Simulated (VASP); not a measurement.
# Si2W (P4/mmm) in VASP: further runs, part 2 of 3

VASP 6.6.1.

## Step 3: Single point, PBE

This run uses another cell than the first one, of 17.24 Å³/atom.

Contents of INCAR:

```
PREC = Accurate ; ENCUT = 500
EDIFF = 1E-6 ; ISMEAR = 0
SIGMA = 0.1 ; LREAL = False
LASPH = True ; NELM = 120
ALGO = Normal ; ISIF = 2
LWAVE = False ; LCHARG = False
GGA = PE ; NBANDS = 18
GGA_COMPAT = False
```

Contents of KPOINTS:

```
regular mesh
0
Gamma
  4 4 6
```

Contents of POSCAR:

```
Si2W
1.0
    4.2888390295      0.0000000000      0.0000000000
    0.0000000000      4.2888390295      0.0000000000
    0.0000000000      0.0000000000      2.8115310516
Si W
2 1
Direct
    0.0000000000      0.5000000000      0.5000000000
    0.5000000000      0.0000000000      0.5000000000
    0.0000000000      0.0000000000      0.0000000000
```

Potentials or basis: VASP PAW PBE potentials, release 64 (Si, W_sv).

The run is started by

```console
> cat potpaw_PBE.64/Si/POTCAR potpaw_PBE.64/W_sv/POTCAR > POTCAR
> mpirun -np 1 vasp_std > vasp.out
```

OUTCAR:

```text
PREC = Accurate
   ENCUT = 500
   EDIFF = 1E-6
   ISMEAR = 0
   LREAL = False
   LASPH = True
   NELM = 120
   ISIF = 2
   GGA = PE

 ion  position               nearest neighbor table
   1  0.000  0.500  0.500-   3 2.56   3 2.56   3 2.56   3 2.56   2 3.03   2 3.03   2 3.03   2 3.03

   2  0.500  0.000  0.500-   3 2.56   3 2.56   3 2.56   3 2.56   1 3.03   1 3.03   1 3.03   1 3.03

   3  0.000  0.000  0.000-   1 2.56   2 2.56   1 2.56   2 2.56   1 2.56   1 2.56   2 2.56   2 2.56

  LATTYP: Found a simple tetragonal cell.
 ALAT       =     4.2888390295
 C/A-ratio  =     0.6555459490

  Lattice vectors:

 A1 = (   4.2888390295,   0.0000000000,   0.0000000000)
 A2 = (   0.0000000000,   4.2888390295,   0.0000000000)
 A3 = (   0.0000000000,   0.0000000000,   2.8115310516)

Analysis of symmetry for initial positions (statically):
=====================================================================
 Subroutine PRICEL returns:
 Original cell was already a primitive cell.

 Routine SETGRP: Setting up the symmetry group for a
 simple tetragonal supercell.

 Subroutine GETGRP returns: Found 16 space group operations
 (whereof 16 operations were pure point group operations)
 out of a pool of 16 trial point group operations.

The static configuration has the point symmetry D_4h.

Analysis of symmetry for dynamics (positions and initial velocities):
=====================================================================
 Subroutine PRICEL returns:
 Original cell was already a primitive cell.

 Routine SETGRP: Setting up the symmetry group for a
 simple tetragonal supercell.

 Subroutine GETGRP returns: Found 16 space group operations
 (whereof 16 operations were pure point group operations)
 out of a pool of 16 trial point group operations.

The dynamic configuration has the point symmetry D_4h.

 Subroutine INISYM returns: Found 16 space group operations
 (whereof 16 operations are pure point group operations),
 and found     1 'primitive' translations

----------------------------------------------------------------------------------------
[... 116 lines left out ...]
  Fermi-wavevector in a.u.,A,eV,Ry     =   1.231237  2.326700 20.625672  1.515944
  Thomas-Fermi vector in A             =   2.366054
   LORBIT       =      0    0 simple, 1 ext, 2 COOP (PROOUT), +10 PAW based schemes
   GGA     = PE    functional components
   LHFCALC =     F    Hartree Fock is set to
   AEXX    =    0.0000 exact exchange contribution
   IVDW    =     0    specifies the selected vdW correction
   LEPSILON=     F    determine dielectric tensor
   LRPA    =     F    only Hartree local field effects (RPA)
 non-spin polarized calculation
 Gauss-broadening in eV      SIGMA  =   0.10
  energy-cutoff  :      500.00
  volume of cell :       51.72
 maximum number of plane-waves:      1336
 NGX is ok and might be reduce to    32
   NGX = 15   NGY = 15   NGZ = 11

 number of electron      21.9999999 magnetization

 Free energy of the ion-electron system (eV)
  ---------------------------------------------------
  ext. energy  EPLUGINS =         0.00000000
  ---------------------------------------------------
  free energy    TOTEN  =       -22.77168975 eV

  energy without entropy =      -22.76460993  energy(sigma->0) =      -22.76814984

 E-fermi :   9.0585     XC(G=0): -11.1024

 val. band max:        9.0049284481   @ k =   0.2500   0.2500   0.1667
 cond. band min:       9.1712206775   @ k =   0.2500   0.2500   0.1667
 fundamental gap:      0.1662922293
 Fermi energy:         9.0584684679

 k-point     1 :       0.0000    0.0000    0.0000
  band No.  band energies     occupation
      1     -65.2326      2.00000
      2     -29.5482      2.00000
      3     -29.5482      2.00000
      4     -29.2297      2.00000
      5      -3.6515      2.00000
      6       0.3915      2.00000
[... 481 lines left out ...]
      5       0.8624      2.00000
      6       0.8624      2.00000
[... 10 lines left out ...]
     17      14.5966      0.00000
     18      15.1774      0.00000

------------------------ aborting loop because EDIFF is reached ----------------------------------------

  FORCE on cell =-STRESS in cart. coord.  units (eV):
  Direction    XX          YY          ZZ          XY          YZ          ZX
  --------------------------------------------------------------------------------------
  -------------------------------------------------------------------------------------
  Total        0.0572350      0.0572350      0.1075833      0.0000000      0.0000000      0.0000000
  in kB        1.7731677      1.7731677      3.3329839      0.0000000      0.0000000      0.0000000
  external PRESSURE =       2.2931064 kB  Pullay stress =       0.0000000 kB

 VOLUME and BASIS-vectors are now :
 -----------------------------------------------------------------------------
  energy-cutoff  :      500.00
  volume of cell :       51.72
      direct lattice vectors                 reciprocal lattice vectors
     4.288839030  0.000000000  0.000000000     0.233163332  0.000000000  0.000000000
     0.000000000  4.288839030  0.000000000     0.000000000  0.233163332  0.000000000
     0.000000000  0.000000000  2.811531052     0.000000000  0.000000000  0.355678092

 POSITION                                       TOTAL-FORCE (eV/Angst)
 -----------------------------------------------------------------------------------
      0.00000      2.14442      1.40577         0.000000      0.000000      0.000000
      2.14442      0.00000      1.40577         0.000000      0.000000      0.000000
      0.00000      0.00000      0.00000         0.000000      0.000000      0.000000
 -----------------------------------------------------------------------------------
    total drift:                                0.000000     -0.000000      0.000000

  FREE ENERGIE OF THE ION-ELECTRON SYSTEM (eV)
  ---------------------------------------------------
  free  energy   TOTEN  =       -22.7716897487 eV

  energy  without entropy=      -22.7646099311  energy(sigma->0) =      -22.76814984
```

stdout:

```text
POSCAR found type information on POSCAR SiW
 POSCAR found :  2 types and       3 ions
 scaLAPACK will be used
 LDA part: xc-table for (Slater+PW92), standard interpolation
 POSCAR, INCAR and KPOINTS ok, starting setup
 FFT: planning ... GRIDC
 FFT: planning ... GRID_SOFT
 FFT: planning ... GRID
 WAVECAR not read
 entering main loop
```

Wall time 14 s (1 thread of Intel Xeon Platinum 8488C (Sapphire Rapids), shared host); peak memory 0.17 GiB.

What came out:

| Item | Value |
| --- | --- |
| Free energy | -22.7717 eV |
| Pressure | 0.2 GPa |
| Band gap on the k mesh | zero (bands 11 and 12 overlap by 2.33 eV) |

Caveat: the k points lie up to 0.37 Å⁻¹ apart, too coarse for converged energies and pressures of a metal; spin-orbit coupling is left out, which moves the levels of the heavy elements.

## Step 4: Relaxation of cell and atoms, PBE

Contents of INCAR:

```
SYSTEM = Si2W
PREC     = Accurate       ! precision mode
ENCUT    = 500            ! plane-wave cutoff, eV
EDIFF    = 1E-7           ! SCF threshold, eV
ISMEAR   = 0              ! smearing method
SIGMA    = 0.1            ! smearing width, eV
LREAL    = .FALSE.        ! projectors in reciprocal space
LASPH    = .TRUE.         ! aspherical terms in the spheres
NELM     = 120            ! most SCF steps
ALGO     = Normal         ! electronic algorithm
ISIF     = 3              ! what is computed and relaxed
LWAVE    = .FALSE.        ! write WAVECAR
LCHARG   = .FALSE.        ! write CHGCAR
GGA      = PE             ! functional
IBRION   = 2              ! ionic algorithm
NSW      = 90             ! ionic steps
EDIFFG   = -0.04          ! ionic threshold
GGA_COMPAT= .FALSE.      
NELMIN   = 4
```

Contents of KPOINTS:

```
regular mesh
0
G
  4 4 6
  0 0 0
```

Contents of POSCAR:

```
Si2W
1.0
    4.0514928500      0.0000000000      0.0000000000
    0.0000000000      4.0514928500      0.0000000000
    0.0000000000      0.0000000000      2.6689463500
Si W
2 1
Direct
    0.0000000000      0.5000000000      0.5000000000
    0.5000000000      0.0000000000      0.5000000000
    0.0000000000      0.0000000000      0.0000000000
```

Potentials or basis: VASP PAW PBE potentials, release 64 (Si, W_sv).

The run is started by

```console
> cat potpaw_PBE.64/Si/POTCAR potpaw_PBE.64/W_sv/POTCAR > POTCAR
> mpirun -np 1 vasp_std > vasp.out
```

OUTCAR:

```text
SYSTEM = Si2W
   PREC = Accurate
   ENCUT = 500
   EDIFF = 1E-7
   ISMEAR = 0
   LREAL = .FALSE.
   LASPH = .TRUE.
   NELM = 120
   ISIF = 3
   GGA = PE
   IBRION = 2
   NSW = 90
   EDIFFG = -0.04
   NELMIN = 4

 ion  position               nearest neighbor table
   1  0.000  0.500  0.500-   3 2.43   3 2.43   3 2.43   3 2.43   2 2.86   2 2.86   2 2.86   2 2.86

   2  0.500  0.000  0.500-   3 2.43   3 2.43   3 2.43   3 2.43   1 2.86   1 2.86   1 2.86   1 2.86

   3  0.000  0.000  0.000-   1 2.43   2 2.43   1 2.43   2 2.43   1 2.43   1 2.43   2 2.43   2 2.43

  LATTYP: Found a simple tetragonal cell.
 ALAT       =     4.0514928500
 C/A-ratio  =     0.6587562779

  Lattice vectors:

 A1 = (   4.0514928500,   0.0000000000,   0.0000000000)
 A2 = (   0.0000000000,   4.0514928500,   0.0000000000)
 A3 = (   0.0000000000,   0.0000000000,   2.6689463500)

Analysis of symmetry for initial positions (statically):
=====================================================================
 Subroutine PRICEL returns:
 Original cell was already a primitive cell.

 Routine SETGRP: Setting up the symmetry group for a
 simple tetragonal supercell.

 Subroutine GETGRP returns: Found 16 space group operations
 (whereof 16 operations were pure point group operations)
 out of a pool of 16 trial point group operations.

The static configuration has the point symmetry D_4h.

Analysis of symmetry for dynamics (positions and initial velocities):
=====================================================================
 Subroutine PRICEL returns:
 Original cell was already a primitive cell.

 Routine SETGRP: Setting up the symmetry group for a
 simple tetragonal supercell.

 Subroutine GETGRP returns: Found 16 space group operations
 (whereof 16 operations were pure point group operations)
 out of a pool of 16 trial point group operations.

The dynamic configuration has the point symmetry D_4h.

 Subroutine INISYM returns: Found 16 space group operations
 (whereof 16 operations are pure point group operations),
 and found     1 'primitive' translations

----------------------------------------------------------------------------------------

[... 88 lines left out ...]
   LNONCOLLINEAR =      F non collinear calculations
   LSORBIT =      F    spin-orbit coupling
   LASPH  =      T    aspherical Exc in radial PAW
   ENCUT  =  500.0 eV  36.75 Ry    6.06 a.u.   7.39  7.39  4.87*2*pi/ulx,y,z
   NELM   =    120;   NELMIN=  4; NELMDL= -5     # of ELM steps
   EDIFF  = 0.1E-06   stopping-criterion for ELM
   LREAL  =      F    real-space projection
   EDIFFG = -.4E-01   stopping-criterion for IOM
   NSW    =     90    number of steps for IOM
   IBRION =      2    ionic relax: 0-MD 1-quasi-New 2-CG
   NFREE  =      1    steps in history (QN), initial steepest desc. (CG)
   ISIF   =      3    stress and relaxation
   ISYM   =      2    0-nonsym 1-usesym 2-fastsym
   POTIM  = 0.5000    time-step for ionic-motion
   TEBEG  =    0.0;   TEEND  =   0.0 temperature during run
   PSTRESS=    0.0 pullay stress
   NELECT =      22.0000    total number of electrons
   NUPDOWN=      -1.0000    fix difference up-down
   EMIN   =  10.00;   EMAX   =-10.00  energy-range for DOS
   EFERMI =   0.00;   METHOD = LEGACY
   ISMEAR =     0;   SIGMA  =   0.10  broadening in eV -4-tet -1-fermi 0-gaus
   EFERMI_NEDOS =   21; number of points for ismear=-14 and -15
   IALGO  =     38    algorithm
   IMIX   =      4    mixing-type and parameters
     AMIX     =   0.40;   BMIX     =  1.00
     AMIX_MAG =   1.60;   BMIX_MAG =  1.00
  volume/ion in A,a.u.               =      14.60        98.55
  Fermi-wavevector in a.u.,A,eV,Ry     =   1.301245  2.458996 23.037907  1.693238
  Thomas-Fermi vector in A             =   2.432391
   LORBIT       =      0    0 simple, 1 ext, 2 COOP (PROOUT), +10 PAW based schemes
   GGA     = PE    functional components
   LHFCALC =     F    Hartree Fock is set to
   AEXX    =    0.0000 exact exchange contribution
   IVDW    =     0    specifies the selected vdW correction
   LEPSILON=     F    determine dielectric tensor
   LRPA    =     F    only Hartree local field effects (RPA)
 conjugate gradient relaxation of ions
 non-spin polarized calculation
 Gauss-broadening in eV      SIGMA  =   0.10
  energy-cutoff  :      500.00
  volume of cell :       43.81
 maximum number of plane-waves:      1130
 NGX is ok and might be reduce to    30
   NGX = 15   NGY = 15   NGZ =  9

--------------------------------------- Ionic step        1  -------------------------------------------

 number of electron      21.9999999 magnetization

 Free energy of the ion-electron system (eV)
  ---------------------------------------------------
  ext. energy  EPLUGINS =         0.00000000
  ---------------------------------------------------
  free energy    TOTEN  =       -22.00207347 eV

  energy without entropy =      -21.99249106  energy(sigma->0) =      -21.99728227

 E-fermi :  11.2129     XC(G=0): -11.8645

 val. band max:       11.1707299337   @ k =   0.5000   0.5000   0.0000
 cond. band min:      11.2376977615   @ k =   0.5000   0.0000   0.3333
 fundamental gap:      0.0669678278
 Fermi energy:        11.2128734770
[... 1090 lines left out ...]
--------------------------------------- Ionic step        7  -------------------------------------------

 number of electron      21.9999997 magnetization

 Free energy of the ion-electron system (eV)
  ---------------------------------------------------
  ext. energy  EPLUGINS =         0.00000000
  ---------------------------------------------------
  free energy    TOTEN  =       -22.76942710 eV

  energy without entropy =      -22.76279724  energy(sigma->0) =      -22.76611217

 E-fermi :   9.0316     XC(G=0): -11.0969

 val. band max:        8.9835005472   @ k =   0.2500   0.2500   0.1667
 cond. band min:       9.1523320493   @ k =   0.2500   0.2500   0.1667
 fundamental gap:      0.1688315021
 Fermi energy:         9.0316043136
[... 460 lines left out ...]
  FREE ENERGIE OF THE ION-ELECTRON SYSTEM (eV)
  ---------------------------------------------------
  free  energy   TOTEN  =       -22.7694270983 eV

  energy  without entropy=      -22.7627972426  energy(sigma->0) =      -22.76611217

 reached required accuracy - stopping structural energy minimisation
```

OSZICAR:

```text
N       E                     dE             d eps       ncg     rms          rms(c)
DAV:   1     0.127908396734E+03    0.12791E+03   -0.10995E+04   720   0.143E+03
DAV:   2    -0.185943485724E+02   -0.14650E+03   -0.14422E+03   818   0.348E+02
DAV:   3    -0.226867796620E+02   -0.40924E+01   -0.37985E+01   979   0.518E+01
[... 79 lines left out ...]
DAV:   4    -0.227694300537E+02    0.19800E-03   -0.54978E-04   818   0.178E-01    0.172E-02
DAV:   5    -0.227694278896E+02    0.21641E-05   -0.26366E-05   790   0.405E-02    0.889E-03
DAV:   6    -0.227694272383E+02    0.65136E-06   -0.15000E-06   804   0.892E-03    0.476E-03
DAV:   7    -0.227694271349E+02    0.10341E-06   -0.33363E-07   738   0.419E-03    0.126E-03
DAV:   8    -0.227694270983E+02    0.36595E-07   -0.12147E-08   367   0.986E-04
   7 F= -.22769427E+02 E0= -.22766112E+02  d E =-.477673E-02
```

CONTCAR:

```text
Si2W
   1.00000000000000
     4.2876169020267998   -0.0000000000000000    0.0000000000000000
    -0.0000000000000000    4.2876169020267998   -0.0000000000000000
     0.0000000000000000    0.0000000000000000    2.8168829715726202
  Si              W
     2     1
Direct
     1.0000000000000000    0.5000000000000000    0.5000000000000000
     0.5000000000000000    0.0000000000000000    0.5000000000000000
     0.0000000000000000    0.0000000000000000    0.0000000000000000

  0.00000000E+00  0.00000000E+00  0.00000000E+00
  0.00000000E+00  0.00000000E+00  0.00000000E+00
  0.00000000E+00  0.00000000E+00  0.00000000E+00
```

It took 66 s on 1 thread of Intel Xeon Platinum 8488C (Sapphire Rapids), shared host; peak memory 0.16 GiB.

Results:

```yaml
Free_energy: -22.7694 eV
Relaxed_volume: 17.26 Å³/atom
Relaxed_cell: a = 4.288 Å, b = 4.288 Å, c = 2.817 Å, α = 90.00°, β = 90.00°, γ = 90.00°
Space_group_after_relaxing_to_0.1_Å: P4/mmm (No. 123)
Energy_gained_by_relaxing: 255.8 meV/atom
Ionic_steps: 7
Pressure_after_relaxing: 0.0 GPa
Band_gap_on_the_k_mesh: zero (bands 11 and 12 overlap by 2.31 eV)
```

Step by step:
```
step  energy change (eV)  largest force (eV/Å)  pressure (GPa)  volume (Å³)
   1              0.0000                0.0000           34.89        43.81
   2              0.6515                0.0000          -22.80        67.20
   3             -0.7591                0.0000           -1.64        52.28
   4             -0.7625                0.0000           -0.20        51.77
   5             -0.7626                0.0000            0.29        51.60
   6             -0.7667                0.0000            0.09        51.72
   7             -0.7674                0.0000            0.00        51.78
```

Final structure:
```
Si W
1.0
     4.28762    0.00000    0.00000
     0.00000    4.28762    0.00000
     0.00000    0.00000    2.81688
Si W
2 1
Direct
  0.00000 0.50000 0.50000
  0.50000 0.00000 0.50000
  0.00000 0.00000 0.00000
```

Caveat: the k points lie up to 0.37 Å⁻¹ apart in the final cell, too coarse for converged energies and pressures of a metal; the volume moved by over 15 % at a fixed basis, so the end points are rough; spin-orbit coupling is left out, which moves the levels of the heavy elements.

## Step 5: Single point, PBE

This run uses another cell than the first one, of 17.48 Å³/atom.

Contents of INCAR:

```
SYSTEM = Si2W
PREC     = Accurate       ! precision mode
ENCUT    = 500            ! plane-wave cutoff, eV
EDIFF    = 1E-6           ! SCF threshold, eV
ISMEAR   = 0              ! smearing method
SIGMA    = 0.1            ! smearing width, eV
LREAL    = .False.        ! projectors in reciprocal space
LASPH    = .True.         ! aspherical terms in the spheres
NELM     = 120            ! most SCF steps
ALGO     = Normal         ! electronic algorithm
ISIF     = 2              ! what is computed and relaxed
LWAVE    = .False.        ! write WAVECAR
LCHARG   = .True.         ! write CHGCAR
GGA      = PE             ! functional
LELF     = .True.         ! ELF
LVHAR    = .True.       
NBANDS   = 18             ! bands
GGA_COMPAT= .False.
```

Contents of KPOINTS:

```
Automatic mesh
0
Gamma
  12 12 16
  0 0 0
```

Contents of POSCAR:

```
Si2W
1.0
    4.4213030754      0.0000000000      0.0000000000
    0.0000000000      4.4213030754      0.0000000000
    0.0000000000      0.0000000000      2.6833654281
Si W
2 1
Direct
    0.0000000000      0.5000000000      0.5000000000
    0.5000000000      0.0000000000      0.5000000000
    0.0000000000      0.0000000000      0.0000000000
```

The run is started by

```console
> cat potpaw_PBE.64/Si/POTCAR potpaw_PBE.64/W_sv/POTCAR > POTCAR
> mpirun -np 1 vasp_std > vasp.out
```

It took 95 s on 1 thread of Intel Xeon Platinum 8488C (Sapphire Rapids), shared host; peak memory 0.31 GiB.

It converged, with:

```yaml
Free_energy: -22.7774 eV
Pressure: 0.1 GPa
Band_gap_on_the_k_mesh: zero (bands 11 and 12 overlap by 3.20 eV)
```

Levels at points of the mesh, in eV from the Fermi level:
```tsv
k point	band 7	band 8	band 9	band 10	band 11	band 12	band 13	band 14	band 15	band 16
(0.00, 0.00, 0.00)	-4.77	-3.92	-3.92	-2.10	1.47	1.47	1.71	1.71	2.12	3.34
(0.50, 0.00, 0.00)	-5.92	-4.07	-3.10	-2.54	-1.57	1.00	1.50	3.23	4.04	6.24
(0.50, 0.50, 0.00)	-8.31	-6.38	-3.40	-2.85	1.04	1.04	1.97	3.75	5.69	5.69
(0.00, 0.00, 0.50)	-5.71	-5.71	-5.14	-2.97	-0.02	2.98	2.98	3.41	3.41	4.78
(0.50, 0.00, 0.50)	-6.05	-5.50	-4.31	-1.38	-0.71	0.82	1.07	1.11	2.91	4.58
(0.50, 0.50, 0.50)	-4.01	-4.01	-2.90	-1.97	-1.76	-1.72	-1.14	1.86	1.86	4.31
```

Caveat: spin-orbit coupling is left out, which moves the levels of the heavy elements.

[end of part 2 of 3]
